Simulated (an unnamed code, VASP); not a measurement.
Se in VASP and in the unnamed code

INCAR

```
PREC = Accurate ; ENCUT = 500
EDIFF = 1E-7 ; ISMEAR = 0
SIGMA = 0.1 ; LREAL = F
LASPH = T ; NELM = 120
ALGO = Normal ; ISIF = 3
LWAVE = F ; LCHARG = F
GGA = PE ; IBRION = 2
NSW = 100 ; EDIFFG = -0.01
GGA_COMPAT = F ; NELMIN = 4
```

Contents of KPOINTS:

```
Automatic mesh
0
Gamma
  6 6 10
```

File POSCAR:

```
Se
1.0
    6.1190096040      0.0000000000      0.0000000000
   -3.0595048020      5.2992177631      0.0000000000
    0.0000000000      0.0000000000      4.3003422450
Se
6
Direct
    0.0000000000      0.0000000000      0.0000000000
    0.5000000000      0.0000000000      0.5000000000
    0.5000000000      0.5000000000      0.5000000000
    0.0000000000      0.5000000000      0.5000000000
    0.3333333333      0.6666666667      0.0000000000
    0.6666666667      0.3333333333      0.0000000000
```

Input for the unnamed code:

```yaml
crystal:
  lattice:
    - [6.119009604, 0.0, 0.0]
    - [-3.059504802, 5.2992177631, 0.0]
    - [0.0, 0.0, 4.300342245]
  atoms:
    - { symbol: Se, position: [0.0, 0.0, 0.0] }
    - { symbol: Se, position: [0.5, 0.0, 0.5] }
    - { symbol: Se, position: [0.5, 0.5, 0.5] }
    - { symbol: Se, position: [0.0, 0.5, 0.5] }
    - { symbol: Se, position: [0.3333333333, 0.6666666667, 0.0] }
    - { symbol: Se, position: [0.6666666667, 0.3333333333, 0.0] }
basis:
  ecutwfc: 420
kpoints:
  mp_grid: { grid: [6, 6, 10] }
hamiltonian:
  xc: pbe
scf:
  occupations: { method: gaussian, width: 0.1 }
output:
  forces: true
  stress: true
  eigenvalues: true
relax:
  adjacent_minimum: "off"
  f_tol: 0.01
  max_steps: 80
  cell: { stress_tol: 0.05 }
```

Alike in both runs: task relaxation of cell and atoms; functional PBE; k mesh 6 × 6 × 10; occupations gaussian, width 0.1 eV; no spin polarisation.

|  | VASP | unnamed code |
| --- | --- | --- |
| version | VASP 6.6.1 | unnamed code |
| potentials or method | VASP PAW PBE potentials, release 64 (Se), cutoff 500 eV | scalar-relativistic, plane waves, PAW |
| valence electrons in the cell | 36 | 96 |

```csv
,VASP,unnamed code,unnamed code less VASP
"gap on the k mesh at the Fermi level, each at its own relaxed structure (eV)",none,none,-
relaxed volume (Å³/atom),25.54,25.52,-0.020
relaxed cell length with the largest relative difference (Å),7.082,7.078,-0.0031
```

A gap of «none» marks a metal or a gap that the smearing closes. VASP's potentials hold 36 valence electrons a cell and the unnamed code's 96, so a difference there can come from the potentials and not from the codes.

How long it took:

- unnamed code: 8.1 min of wall time on 1 thread of an Arm Neoverse N1, started by `dft run input.yaml --threads 1 --pin off --max-ram 2560MiB --backend cpu --events-out ev --progress --plain --runs-dir out`.

Each time is that of a single run on a host shared with other jobs, which can slow it. The unnamed code's time covers its whole relaxation, of 11 steps. The unnamed code was a development build. These times show the scale of the cost.
